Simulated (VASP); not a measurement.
# LaSi3S3 (Cmmm) in VASP: single point with PBE

Aim: the single point of LaSi3S3 with PBE.

All numbers are computed with VASP 6.6.1; they aren't measurements. Logs are shortened: lines on timing, memory, paths and dates and some standing lists are left out, and cuts for length are marked.

### Step 1. The cell of the first run

The structure is orthorhombic, space group Cmmm (No. 65). The conventional cell has a = 5.646 Å, b = 10.145 Å, c = 5.658 Å, α = 90.00°, β = 90.00°, γ = 90.00°. La (site symmetry mmm) has 8 S at 2.77 to 3.64 Å and 2 Si at 2.83 Å within 3.7 Å. Within 3.7 Å of Si (site symmetry 2/m) lie 4 Si at 2.82 to 2.90 Å and 4 S at 3.17 Å. Si (site symmetry mmm) has 2 La at 2.83 Å and 4 Si at 2.90 Å within 3.7 Å. Within 3.0 Å of S (site symmetry m2m) lie 3 S at 2.30 to 2.86 Å and 1 La at 2.77 Å. S (site symmetry mmm) has 2 S at 2.30 Å and 2 La at 2.82 Å within 3.0 Å.

The cell was generated, and may not be a known phase.

### Step 2. Single point, PBE

INCAR reads:

```
  PREC = Accurate
  ENCUT = 500
  EDIFF = 1E-6
  ISMEAR = 0
  SIGMA = 0.2
  LREAL = False
  LASPH = True
  NELM = 200
  ALGO = Normal
  ISIF = 2
  LWAVE = False
  LCHARG = False
  GGA = PE
  NBANDS = 30
  GGA_COMPAT = False
  LMAXMIX = 6
```

KPOINTS reads:

```
regular mesh
0
Gamma
  3 3 4
```

POSCAR reads:

```
LaSi3S3
1.0
    2.8228376635     -5.0724382020      0.0000000000
    2.8228376635      5.0724382020      0.0000000000
    0.0000000000      0.0000000000      5.6584119232
La Si S
1 3 3
Direct
    0.5000000000      0.5000000000      0.0000000000
    0.0000000000      0.5000000000      0.5000000000
    0.5000000000      0.0000000000      0.5000000000
    0.5000000000      0.5000000000      0.5000000000
    0.2271364050      0.7728635950      0.0000000000
    0.7728635950      0.2271364050      0.0000000000
    0.0000000000      0.0000000000      0.0000000000
```

Potentials or basis: VASP PAW PBE potentials, release 64 (La, Si, S).

Run with:

```bash
> cat potpaw_PBE.64/La/POTCAR potpaw_PBE.64/Si/POTCAR potpaw_PBE.64/S/POTCAR > POTCAR
> mpirun -np 1 vasp_std > vasp.out
```

OUTCAR:

```text
PREC = Accurate
   ENCUT = 500
   EDIFF = 1E-6
   ISMEAR = 0
   LREAL = False
   LASPH = True
   NELM = 200
   ISIF = 2
   GGA = PE

 ion  position               nearest neighbor table
   1  0.500  0.500  0.000-   5 2.77   6 2.77   7 2.82   7 2.82   4 2.83   4 2.83
   2  0.000  0.500  0.500-   3 2.82   3 2.82   4 2.90   4 2.90
   3  0.500  0.000  0.500-   2 2.82   2 2.82   4 2.90   4 2.90
   4  0.500  0.500  0.500-   1 2.83   1 2.83   3 2.90   2 2.90   3 2.90   2 2.90
   5  0.227  0.773  0.000-   7 2.30   1 2.77
   6  0.773  0.227  0.000-   7 2.30   1 2.77
   7  0.000  0.000  0.000-   5 2.30   6 2.30   1 2.82   1 2.82

  LATTYP: Found a base centered orthorhombic cell.
 ALAT       =     5.6456753270
 B/A-ratio  =     1.7969287670
 C/A-ratio  =     1.0022559916

  Lattice vectors:

 A1 = (   2.8228376635,  -5.0724382020,   0.0000000000)
 A2 = (   2.8228376635,   5.0724382020,   0.0000000000)
 A3 = (   0.0000000000,   0.0000000000,   5.6584119232)

Analysis of symmetry for initial positions (statically):
=====================================================================
 Subroutine PRICEL returns:
 Original cell was already a primitive cell.

 Routine SETGRP: Setting up the symmetry group for a
 base centered orthorhombic supercell.

 Subroutine GETGRP returns: Found  8 space group operations
 (whereof  8 operations were pure point group operations)
 out of a pool of  8 trial point group operations.

The static configuration has the point symmetry D_2h.

Analysis of symmetry for dynamics (positions and initial velocities):
=====================================================================
 Subroutine PRICEL returns:
 Original cell was already a primitive cell.

 Routine SETGRP: Setting up the symmetry group for a
 base centered orthorhombic supercell.

 Subroutine GETGRP returns: Found  8 space group operations
 (whereof  8 operations were pure point group operations)
 out of a pool of  8 trial point group operations.

The dynamic configuration has the point symmetry D_2h.

 Subroutine INISYM returns: Found  8 space group operations
 (whereof  8 operations are pure point group operations),
 and found     1 'primitive' translations

----------------------------------------------------------------------------------------

                                     Primitive cell

  volume of cell :     162.0419

[... 89 lines left out ...]
   IBRION =     -1    ionic relax: 0-MD 1-quasi-New 2-CG
   NFREE  =      0    steps in history (QN), initial steepest desc. (CG)
   ISIF   =      2    stress and relaxation
   ISYM   =      2    0-nonsym 1-usesym 2-fastsym
   POTIM  = 0.5000    time-step for ionic-motion
   TEBEG  =    0.0;   TEEND  =   0.0 temperature during run
   PSTRESS=    0.0 pullay stress
   NELECT =      41.0000    total number of electrons
   NUPDOWN=      -1.0000    fix difference up-down
   EMIN   =  10.00;   EMAX   =-10.00  energy-range for DOS
   EFERMI =   0.00;   METHOD = LEGACY
   ISMEAR =     0;   SIGMA  =   0.20  broadening in eV -4-tet -1-fermi 0-gaus
   EFERMI_NEDOS =   21; number of points for ismear=-14 and -15
   IALGO  =     38    algorithm
   IMIX   =      4    mixing-type and parameters
     AMIX     =   0.40;   BMIX     =  1.00
     AMIX_MAG =   1.60;   BMIX_MAG =  1.00
  volume/ion in A,a.u.               =      23.15       156.22
  Fermi-wavevector in a.u.,A,eV,Ry     =   1.035445  1.956707 14.587437  1.072146
  Thomas-Fermi vector in A             =   2.169789
   LORBIT       =      0    0 simple, 1 ext, 2 COOP (PROOUT), +10 PAW based schemes
   GGA     = PE    functional components
   LHFCALC =     F    Hartree Fock is set to
   AEXX    =    0.0000 exact exchange contribution
   IVDW    =     0    specifies the selected vdW correction
   LEPSILON=     F    determine dielectric tensor
   LRPA    =     F    only Hartree local field effects (RPA)
 non-spin polarized calculation
 Gauss-broadening in eV      SIGMA  =   0.20
  energy-cutoff  :      500.00
  volume of cell :      162.04
 maximum number of plane-waves:      4157
 NGX is ok and might be reduce to    42

 number of electron      40.9999999 magnetization

 Free energy of the ion-electron system (eV)
  ---------------------------------------------------
  ext. energy  EPLUGINS =         0.00000000
  ---------------------------------------------------
  free energy    TOTEN  =       -31.75149003 eV

  energy without entropy =      -31.62599168  energy(sigma->0) =      -31.68874086

 E-fermi :   5.4713     XC(G=0):  -9.4737

 val. band max:        5.4514289323   @ k =   0.3333  -0.0000   0.2500
 cond. band min:       5.5312412033   @ k =  -0.3333   0.3333   0.0000
 fundamental gap:      0.0798122710
 Fermi energy:         5.4712948619

 k-point     1 :       0.0000    0.0000    0.0000
  band No.  band energies     occupation
      1     -26.5113      2.00000
      2     -10.6825      2.00000
      3     -10.5018      2.00000
      4     -10.4851      2.00000
      5      -9.2762      2.00000
      6      -6.5229      2.00000
[... 385 lines left out ...]
     29       8.4759      0.00000
     30       8.5649      0.00000

------------------------ aborting loop because EDIFF is reached ----------------------------------------

  FORCE on cell =-STRESS in cart. coord.  units (eV):
  Direction    XX          YY          ZZ          XY          YZ          ZX
  --------------------------------------------------------------------------------------
  -------------------------------------------------------------------------------------
  Total       -0.4068639     -0.2275453      0.3385893     -0.0000000      0.0000000      0.0000000
  in kB       -4.0228381     -2.2498380      3.3477779     -0.0000000      0.0000000      0.0000000
  external PRESSURE =      -0.9749661 kB  Pullay stress =       0.0000000 kB

 VOLUME and BASIS-vectors are now :
 -----------------------------------------------------------------------------
  energy-cutoff  :      500.00
  volume of cell :      162.04
      direct lattice vectors                 reciprocal lattice vectors
     2.822837664 -5.072438202  0.000000000     0.177126728 -0.098571925  0.000000000
     2.822837664  5.072438202  0.000000000     0.177126728  0.098571925  0.000000000
     0.000000000  0.000000000  5.658411923     0.000000000  0.000000000  0.176728031

 POSITION                                       TOTAL-FORCE (eV/Angst)
 -----------------------------------------------------------------------------------
      2.82284      0.00000      0.00000        -0.000000      0.000000      0.000000
      1.41142      2.53622      2.82921         0.000000     -0.000000      0.000000
      1.41142     -2.53622      2.82921         0.000000     -0.000000      0.000000
      2.82284      0.00000      2.82921         0.000000      0.000000      0.000000
      2.82284      2.76817      0.00000         0.000000     -0.002558      0.000000
      2.82284     -2.76817      0.00000         0.000000      0.002558     -0.000000
      0.00000      0.00000      0.00000         0.000000      0.000000      0.000000
 -----------------------------------------------------------------------------------
    total drift:                               -0.000000     -0.000000     -0.000000

  FREE ENERGIE OF THE ION-ELECTRON SYSTEM (eV)
  ---------------------------------------------------
  free  energy   TOTEN  =       -31.7514900287 eV

  energy  without entropy=      -31.6259916827  energy(sigma->0) =      -31.68874086
```

OSZICAR:

```text
N       E                     dE             d eps       ncg     rms          rms(c)
DAV:   1     0.316876922138E+03    0.31688E+03   -0.14892E+04   720   0.139E+03
DAV:   2     0.302047795402E+02   -0.28667E+03   -0.26400E+03   868   0.289E+02
DAV:   3    -0.276960218937E+02   -0.57901E+02   -0.54162E+02  1064   0.120E+02
DAV:   4    -0.327720452566E+02   -0.50760E+01   -0.50018E+01  1272   0.354E+01
DAV:   5    -0.329865315105E+02   -0.21449E+00   -0.21398E+00  1170   0.582E+00    0.140E+01
DAV:   6    -0.317251105716E+02    0.12614E+01   -0.56611E+00  1240   0.145E+01    0.933E+00
DAV:   7    -0.317483554677E+02   -0.23245E-01   -0.97570E-01  1076   0.619E+00    0.454E+00
DAV:   8    -0.317489173704E+02   -0.56190E-03   -0.19358E-01  1200   0.301E+00    0.582E-01
DAV:   9    -0.317496853837E+02   -0.76801E-03   -0.22217E-02  1224   0.938E-01    0.329E-01
DAV:  10    -0.317510098944E+02   -0.13245E-02   -0.59547E-03  1360   0.467E-01    0.176E-01
DAV:  11    -0.317513613569E+02   -0.35146E-03   -0.71697E-04  1224   0.131E-01    0.100E-01
DAV:  12    -0.317514712609E+02   -0.10990E-03   -0.25051E-04  1272   0.103E-01    0.300E-02
DAV:  13    -0.317514894432E+02   -0.18182E-04   -0.49358E-05  1160   0.453E-02    0.128E-02
DAV:  14    -0.317514900287E+02   -0.58542E-06   -0.52155E-06   994   0.130E-02
   1 F= -.31751490E+02 E0= -.31688741E+02  d E =-.125498E+00
```

stdout:

```text
POSCAR found type information on POSCAR LaSiS
 POSCAR found :  3 types and       7 ions
 scaLAPACK will be used
 LDA part: xc-table for (Slater+PW92), standard interpolation
 POSCAR, INCAR and KPOINTS ok, starting setup
 FFT: planning ... GRIDC
 FFT: planning ... GRID_SOFT
 FFT: planning ... GRID
 WAVECAR not read
 entering main loop
```

Wall time 72 s (1 thread of Intel Xeon (Emerald Rapids), shared host); peak memory 0.28 GiB.

What came out:

* Free energy: -31.7515 eV
* Pressure: -0.1 GPa
* Band gap on the k mesh: zero (an odd number of electrons rules out a gap without spin polarisation)

Forces on the atoms (eV/Å):
```
La   0.000  0.000  0.000
Si   0.000  0.000  0.000
Si   0.000  0.000  0.000
Si   0.000  0.000  0.000
S    0.000 -0.003  0.000
S    0.000  0.003  0.000
S    0.000  0.000  0.000
```

Caveat: the k points lie up to 0.42 Å⁻¹ apart, too coarse for converged energies and pressures of a metal; spin-orbit coupling is left out, which moves the levels of the heavy elements; an odd number of electrons without spin polarisation forces a metal; a magnetic or distorted state may lie lower.

The gap in the log of VASP goes by the Fermi energy; the results here count the filled bands.